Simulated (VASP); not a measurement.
# NaF (Villiaumite): single point with PBEsol

NaF (Villiaumite):

```
Na F
1.0
     0.00000    2.32000    2.32000
     2.32000    0.00000    2.32000
     2.32000    2.32000    0.00000
Na F
1 1
Direct
  0.00000 0.00000 0.00000
  0.50000 0.50000 0.50000
```

```yaml
Program: VASP 6.6.1
Task: single point
Functional: PBEsol
Potentials_or_basis: VASP PAW PBE potentials, release 64 (Na_pv, F)
Cutoff: 600 eV
k_mesh: 7 × 7 × 7
Occupations: fermi-dirac, width 0.02 eV
Spin: no spin polarisation
Dipole_correction: no
Further_INCAR_settings: ALGO = Normal; EDIFF = 1e-06; NBANDS = 14
```

| Property | Result |
| --- | --- |
| Pressure | -0.5 GPa |
| Band gap on the k mesh | 6.14 eV, direct |

Levels at points of the mesh, in eV from the valence-band top:
```tsv
k point	band 4	band 5	band 6	band 7	band 8	band 9	band 10	band 11
(0.00, 0.00, 0.00)	-18.78	0.00	0.00	0.00	6.14	18.82	18.82	18.82
```

Wall time 7.5 s on 1 thread of Intel(R) Xeon(R) Platinum 8559C (Emerald Rapids) (shared host), peak memory 0.15 GiB.

Caveat: the PAW data sets were made with another functional, which shifts forces and pressure a little. Expect the measured gap to be larger: semilocal functionals such as PBEsol lack the derivative discontinuity.
